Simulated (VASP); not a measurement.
ScAu3, 4 atoms in the cell. It takes space group Cm (No. 8, monoclinic). The conventional cell has a = 8.119 Å, b = 4.687 Å, c = 4.687 Å, α = 90.00°, β = 125.26°, γ = 90.00°. Sc (site symmetry m) has 14 Au at 2.81 to 3.31 Å within 3.7 Å. Within 3.7 Å of Au (site symmetry m) lie 4 Sc at 2.81 to 2.93 Å and 10 Au at 2.81 to 3.36 Å. Au (site symmetry m) has 4 Sc at 2.87 Å and 10 Au at 2.87 to 3.36 Å within 3.8 Å. Au (site symmetry m) has 8 Au at 2.81 to 2.93 Å and 6 Sc at 3.31 Å within 3.7 Å. 

```yaml
Program: VASP 6.6.1
Task: single point
Functional: r2SCAN
Dispersion: D4
Potentials_or_basis: VASP PAW PBE potentials, release 64 (Sc_sv, Au)
Cutoff: 520 eV
k_mesh: 4 × 4 × 4
Occupations: fermi-dirac, width 0.05 eV
Spin: no spin polarisation
Dipole_correction: no
Further_INCAR_settings: ALGO = Normal; EDIFF = 1e-06; NBANDS = 30
```

Potentials or basis: VASP PAW PBE potentials, release 64 (Sc_sv, Au).

Run with:

```console
$ cat potpaw_PBE.64/Sc_sv/POTCAR potpaw_PBE.64/Au/POTCAR > POTCAR
$ cp INCAR.step1 INCAR
$ mpirun -np 1 vasp_std > vasp.out
$ cp INCAR.step2 INCAR
$ mpirun -np 1 vasp_std > vasp.out
```

Hardware: 1 thread of Intel(R) Xeon(R) Platinum 8488C (Sapphire Rapids), on a shared host.

How long does it take, and how much memory?

Run time: 2.9 min on 1 thread of Intel(R) Xeon(R) Platinum 8488C (Sapphire Rapids), on a shared host, peak memory 0.24 GiB. Counts: k points 24.
